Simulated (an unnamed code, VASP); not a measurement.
Two plane-wave programs on Ti

```
Ti
1.0
     2.93519    0.00000    0.00000
    -1.46759    2.54195    0.00000
     0.00000    0.00000    4.63805
Ti
2
Direct
  0.33333 0.66667 0.25000
  0.66667 0.33333 0.75000
```

Alike in both runs: functional r2SCAN; k mesh 18 × 18 × 10; occupations gaussian, width 0.1 eV; no spin polarisation.

The unnamed code relaxed the structure, and its values are those at the end. VASP's run is a single point on that final structure, the one shown.

```csv
,VASP,unnamed code
version,VASP 6.6.1,unnamed code
potentials or method,"VASP PAW PBE potentials, release 64 (Ti_sv)","scalar-relativistic, plane waves, PAW"
plane-wave cutoff (eV),520,500
valence electrons in the cell,24,24
```

|  | VASP | unnamed code | unnamed code less VASP |
| --- | --- | --- | --- |
| gap on the k mesh at the Fermi level (eV) | none | none | - |
| pressure (GPa) | 0.4 | 0.0 | -0.36 |

VASP's potentials were made for PBE, not for r2SCAN. A gap of «none» marks a metal or a gap that the smearing closes. With one functional, cell and mesh, what is left measures potentials, basis and numerics.

Cost of the runs:

|  | unnamed code | VASP |
| --- | --- | --- |
| wall time | 82 s | not given |
| run on | 1 thread | 1 core |
| processor | not recorded | Intel Xeon 8259CL |
| launch command | `dft run input.yaml --threads 1 --pin off --max-ram 2560MiB --backend cpu --events-out ev --progress --plain --runs-dir out` | `mpirun -np 1 vasp_std > vasp.out` |

Each time is that of a single run on a shared host, so it is rough. The unnamed code's time covers its whole relaxation, of 5 steps. The unnamed code was a development build. These times show the scale of the cost.
